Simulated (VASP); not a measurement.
# Ga (I4/mmm) in VASP: electric field gradients with PBE

Aim: the electric field gradients of Ga with PBE.

Program: VASP 6.6.1. These are calculated values, not measurements. Logs are shortened: lines on timing, memory, paths and dates and some standing lists are left out, and cuts for length are marked.

### 1 The cell of the first run

Symmetry: I4/mmm, No. 139, tetragonal system. The conventional cell has a = 2.808 Å, b = 2.808 Å, c = 4.324 Å, α = 90.00°, β = 90.00°, γ = 90.00°. Within 3.7 Å of Ga (site symmetry 4/mmm) lie 12 Ga at 2.81 to 2.94 Å.

### 2 Electric field gradients, PBE (zz strain of -3 %)

Input file INCAR:

```
  PREC = Accurate
  ENCUT = 520
  EDIFF = 1E-8
  ISMEAR = -1
  SIGMA = 0.05
  LREAL = F
  LASPH = T
  NELM = 60
  ALGO = Normal
  ISIF = 2
  LWAVE = F
  LCHARG = F
  GGA = PE
  LEFG = T
  ISYM = 0
  NBANDS = 12
```

Input file KPOINTS:

```
regular mesh
0
Gamma
  14 14 16
```

Input file POSCAR:

```
Ga
1.0
   -1.4040000000      1.4040000000      2.1621300000
    1.4040000000     -1.4040000000      2.1621300000
    1.4040000000      1.4040000000     -2.1621300000
Ga
1
Direct
    0.0000000000      0.0000000000      0.0000000000
```

Potentials or basis: VASP PAW PBE potentials, release 64 (Ga_d).

Run with:

```
> cat potpaw_PBE.64/Ga_d/POTCAR > POTCAR
> mpirun -np 1 vasp_std > vasp.out
```

OUTCAR:

```text
PREC = Accurate
   ENCUT = 520
   EDIFF = 1E-8
   ISMEAR = -1
   LREAL = F
   LASPH = T
   NELM = 60
   ISIF = 2
   GGA = PE
   ISYM = 0

 ion  position               nearest neighbor table
   1  0.000  0.000  0.000-

IMPORTANT INFORMATION: All symmetrisations will be switched off!
NOSYMM: (Re-)initialisation of all symmetry stuff for point group C_1.

----------------------------------------------------------------------------------------

                                     Primitive cell

  volume of cell :      17.0481

  direct lattice vectors                    reciprocal lattice vectors
    -1.404000000  1.404000000  2.162130000     0.000000000  0.356125356  0.231253440
     1.404000000 -1.404000000  2.162130000     0.356125356  0.000000000  0.231253440
     1.404000000  1.404000000 -2.162130000     0.356125356  0.356125356  0.000000000

  length of vectors
     2.935513266  2.935513266  2.935513266     0.424621505  0.424621505  0.503637309

  position of ions in fractional coordinates (direct lattice)
     0.000000000  0.000000000  0.000000000

  ion indices of the primitive-cell ions
   primitive index   ion index
                 1           1

----------------------------------------------------------------------------------------

 KPOINTS: regular mesh

Automatic generation of k-mesh.
 Grid dimensions read from file:
 generate k-points for:   14   14   16

 Generating k-lattice:

  Cartesian coordinates                     Fractional coordinates (reciprocal lattice)
     0.000000000  0.025437525  0.016518103     0.071428571  0.000000000 -0.000000000
     0.025437525  0.000000000  0.016518103     0.000000000  0.071428571 -0.000000000
     0.022257835  0.022257835  0.000000000     0.000000000  0.000000000  0.062500000

  Length of vectors
     0.030330108  0.030330108  0.031477332

  Shift w.r.t. Gamma in fractional coordinates (k-lattice)
     0.000000000  0.000000000  0.000000000

 -----------------------------------------------------------------------------
|                                                                             |
|           W    W    AA    RRRRR   N    N  II  N    N   GGGG   !!!           |
|           W    W   A  A   R    R  NN   N  II  NN   N  G    G  !!!           |
|           W    W  A    A  R    R  N N  N  II  N N  N  G       !!!           |
|           W WW W  AAAAAA  RRRRR   N  N N  II  N  N N  G  GGG   !            |
|           WW  WW  A    A  R   R   N   NN  II  N   NN  G    G                |
|           W    W  A    A  R    R  N    N  II  N    N   GGGG   !!!           |
|                                                                             |
|     Your reciprocal lattice and k-lattice belong to different lattice       |
|     classes:                                                                |
|                                                                             |
|        The reciprocal lattice is body-centered tetragonal,                  |
|        whereas your k-lattice is base-centered monoclinic.                  |
|                                                                             |
|     Results are often still useful ...                                      |
|                                                                             |
 -----------------------------------------------------------------------------

 WARNING: IBZKPT: internal override: KBLOWUP is changed to .FALSE.
      ... skipping the blow-up phase ...

 Subroutine IBZKPT returns following result:
 ===========================================

 Found   1572 irreducible k-points:

 Following reciprocal coordinates:
            Coordinates               Weight
  0.000000  0.000000  0.000000      1.000000
  0.071429 -0.000000 -0.000000      2.000000
  0.142857 -0.000000  0.000000      2.000000
  0.214286 -0.000000  0.000000      2.000000
  0.285714 -0.000000  0.000000      2.000000
  0.357143 -0.000000  0.000000      2.000000
[... 16 lines left out ...]
 -0.000000  0.142857  0.000000      2.000000
  0.071429  0.142857  0.000000      2.000000
 [... further k-points ...]
   k-points           NKPTS =   1572   k-points in BZ     NKDIM =   1572   number of bands    NBANDS=     12
   number of dos      NEDOS =    301   number of ions     NIONS =      1
   total plane-waves  NPLWV =  13824
   dimension x,y,z NGX =    24 NGY =   24 NGZ =   24
   dimension x,y,z NGXF=    48 NGYF=   48 NGZF=   48
   ions per type =               1
   NGX,Y,Z   is equivalent  to a cutoff of  13.59, 13.59, 13.59 a.u.
   NGXF,Y,Z  is equivalent  to a cutoff of  27.18, 27.18, 27.18 a.u.
 SYSTEM =  unknown system
   PREC   = accura    normal or accurate (medium, high low for compatibility)
   ISTART =      0    job   : 0-new  1-cont  2-samecut
   ICHARG =      2    charge: 1-file 2-atom 10-const
   ISPIN  =      1    spin polarized calculation?
   LNONCOLLINEAR =      F non collinear calculations
   LSORBIT =      F    spin-orbit coupling
   LASPH  =      T    aspherical Exc in radial PAW
   ENCUT  =  520.0 eV  38.22 Ry    6.18 a.u.   5.46  5.46  5.46*2*pi/ulx,y,z
   NELM   =     60;   NELMIN=  2; NELMDL= -5     # of ELM steps
   EDIFF  = 0.1E-07   stopping-criterion for ELM
   LREAL  =      F    real-space projection
   EDIFFG = 0.1E-06   stopping-criterion for IOM
   NSW    =      0    number of steps for IOM
   IBRION =     -1    ionic relax: 0-MD 1-quasi-New 2-CG
   NFREE  =      0    steps in history (QN), initial steepest desc. (CG)
   ISIF   =      2    stress and relaxation
   ISYM   =      0    0-nonsym 1-usesym 2-fastsym
   POTIM  = 0.5000    time-step for ionic-motion
   TEBEG  =    0.0;   TEEND  =   0.0 temperature during run
   PSTRESS=    0.0 pullay stress
   NELECT =      13.0000    total number of electrons
   NUPDOWN=      -1.0000    fix difference up-down
   EMIN   =  10.00;   EMAX   =-10.00  energy-range for DOS
   EFERMI =   0.00;   METHOD = LEGACY
   ISMEAR =    -1;   SIGMA  =   0.05  broadening in eV -4-tet -1-fermi 0-gaus
   EFERMI_NEDOS =   21; number of points for ismear=-14 and -15
   IALGO  =     38    algorithm
   IMIX   =      4    mixing-type and parameters
     AMIX     =   0.40;   BMIX     =  1.00
     AMIX_MAG =   1.60;   BMIX_MAG =  1.00
  volume/ion in A,a.u.               =      17.05       115.05
  Fermi-wavevector in a.u.,A,eV,Ry     =   1.495652  2.826373 30.435899  2.236975
  Thomas-Fermi vector in A             =   2.607769
   LORBIT       =      0    0 simple, 1 ext, 2 COOP (PROOUT), +10 PAW based schemes
   GGA     = PE    functional components
   LHFCALC =     F    Hartree Fock is set to
   AEXX    =    0.0000 exact exchange contribution
   IVDW    =     0    specifies the selected vdW correction
   LEPSILON=     F    determine dielectric tensor
   LRPA    =     F    only Hartree local field effects (RPA)
 non-spin polarized calculation
  energy-cutoff  :      520.00
  volume of cell :       17.05
 maximum number of plane-waves:       473
 NGX is ok and might be reduce to    24

 number of electron      13.0000000 magnetization

 Free energy of the ion-electron system (eV)
  ---------------------------------------------------
  ext. energy  EPLUGINS =         0.00000000
  ---------------------------------------------------
  free energy    TOTEN  =        -2.85453269 eV

  energy without entropy =       -2.85179235  energy(sigma->0) =       -2.85316252

 E-fermi :   6.6074     XC(G=0): -11.5344

 val. band max:        6.6031445094   @ k =  -0.4286  -0.4286   0.2500
 cond. band min:       6.6112689852   @ k =  -0.0714  -0.2857   0.4375
 fundamental gap:      0.0081244758
 Fermi energy:         6.6073706271

 k-point     1 :       0.0000    0.0000    0.0000
  band No.  band energies     occupation
      1      -8.5327      2.00000
      2      -8.4313      2.00000
      3      -8.4302      2.00000
      4      -8.3677      2.00000
      5      -8.2595      2.00000
      6      -5.3086      2.00000
      7      19.9104      0.00000
      8      19.9114      0.00000
      9      20.0393      0.00000
     10      23.0484      0.00000
     11      23.3549      0.00000
     12      23.8118      0.00000

 k-point     2 :       0.0714   -0.0000   -0.0000
  band No.  band energies     occupation
      1      -8.5258      2.00000
      2      -8.4325      2.00000
      3      -8.4236      2.00000
      4      -8.3664      2.00000
      5      -8.2629      2.00000
      6      -5.1670      2.00000
      7      18.1334      0.00000
      8      19.5438      0.00000
      9      19.6886      0.00000
     10      22.1787      0.00000
     11      24.0315      0.00000
     12      24.2688      0.00000

 k-point     3 :       0.1429   -0.0000    0.0000
  band No.  band energies     occupation
      1      -8.5132      2.00000
      2      -8.4405      2.00000
      3      -8.4061      2.00000
      4      -8.3550      2.00000
      5      -8.2701      2.00000
      6      -4.7386      2.00000
      7      15.0514      0.00000
      8      18.6499      0.00000
      9      19.2414      0.00000
     10      21.8718      0.00000
     11      23.8747      0.00000
     12      25.3735      0.00000
[... 286 lines left out ...]
 k-point    23 :      -0.0000    0.1429    0.0000
  band No.  band energies     occupation
      1      -8.5132      2.00000
      2      -8.4405      2.00000
      3      -8.4061      2.00000
      4      -8.3550      2.00000
      5      -8.2701      2.00000
      6      -4.7386      2.00000
      7      15.0514      0.00000
      8      18.6499      0.00000
      9      19.2414      0.00000
     10      21.8718      0.00000
     11      23.8747      0.00000
     12      25.3735      0.00000

 k-point    24 :       0.0714    0.1429    0.0000
  band No.  band energies     occupation
      1      -8.5143      2.00000
      2      -8.4313      2.00000
      3      -8.4019      2.00000
      4      -8.3553      2.00000
      5      -8.2661      2.00000
      6      -4.4240      2.00000
      7      14.2315      0.00000
      8      16.6762      0.00000
      9      19.3953      0.00000
     10      22.2979      0.00000
     11      22.9423      0.00000
     12      24.9506      0.00000

 [... further k-points ...]
[... 5 lines left out ...]
  --------------------------------------------------------------------------------------
  -------------------------------------------------------------------------------------
  Total        0.6909651      0.6909651      0.7432925     -0.0186854      0.0322395      0.0322395
  in kB       64.9367676     64.9367722     69.8544890     -1.7560542      3.0298620      3.0298629
  external PRESSURE =      66.5760096 kB  Pullay stress =       0.0000000 kB

 VOLUME and BASIS-vectors are now :
 -----------------------------------------------------------------------------
  energy-cutoff  :      520.00
  volume of cell :       17.05
      direct lattice vectors                 reciprocal lattice vectors
    -1.404000000  1.404000000  2.162130000     0.000000000  0.356125356  0.231253440
     1.404000000 -1.404000000  2.162130000     0.356125356  0.000000000  0.231253440
     1.404000000  1.404000000 -2.162130000     0.356125356  0.356125356  0.000000000

 POSITION                                       TOTAL-FORCE (eV/Angst)
 -----------------------------------------------------------------------------------
      0.00000      0.00000      0.00000         0.000000     -0.000000      0.000000
 -----------------------------------------------------------------------------------
    total drift:                                0.000000     -0.000000      0.000000

  FREE ENERGIE OF THE ION-ELECTRON SYSTEM (eV)
  ---------------------------------------------------
  free  energy   TOTEN  =        -2.8545326943 eV

  energy  without entropy=       -2.8517923549  energy(sigma->0) =       -2.85316252

 Electric field gradients (V/A^2)
---------------------------------------------------------------------
 ion       V_xx      V_yy      V_zz      V_xy      V_xz      V_yz
---------------------------------------------------------------------
   1      -7.051    -7.051    14.101    -0.626    -0.117    -0.117
---------------------------------------------------------------------

 Electric field gradients after diagonalization (V/A^2)
 (convention: |V_zz| > |V_xx| > |V_yy|)
----------------------------------------------------------------------
 ion       V_xx      V_yy      V_zz     asymmetry (V_yy - V_xx)/ V_zz
----------------------------------------------------------------------
   1      -7.678    -6.425    14.103       0.089
----------------------------------------------------------------------

           NMR quadrupolar parameters

 Cq : quadrupolar parameter    Cq=e*Q*V_zz/h
 eta: asymmetry parameters     (V_yy - V_xx)/ V_zz
 Q  : nuclear electric quadrupole moment in mb (millibarn)
----------------------------------------------------------------------
 ion       Cq(MHz)       eta       Q (mb)
----------------------------------------------------------------------
   1       0.034       0.089       1.000
----------------------------------------------------------------------
```

Run time: 2.7 min. Hardware: 1 thread of Intel Xeon Platinum 8488C (Sapphire Rapids), shared host; peak memory 0.4 GiB.

Results:

```
Free energy                             : -2.8545 eV
Pressure                                : 6.7 GPa
Band gap on the k mesh                  : zero (an odd number of electrons rules out a gap without spin polarisation)
Largest electric field gradient by atom : Ga +14.1 V/Å²
```

Electric field gradients, principal values (V/Å²):
```
atom   least  middle  greatest (by size)
1 Ga  -6.425  -7.678              14.103
```

Caveat: the cell differs from its parent crystal (zz strain of -3 %); the cell stands under pressure; without QUAD_EFG the Cq values of the log hold for a quadrupole moment of 1 mb, not for the nuclei.
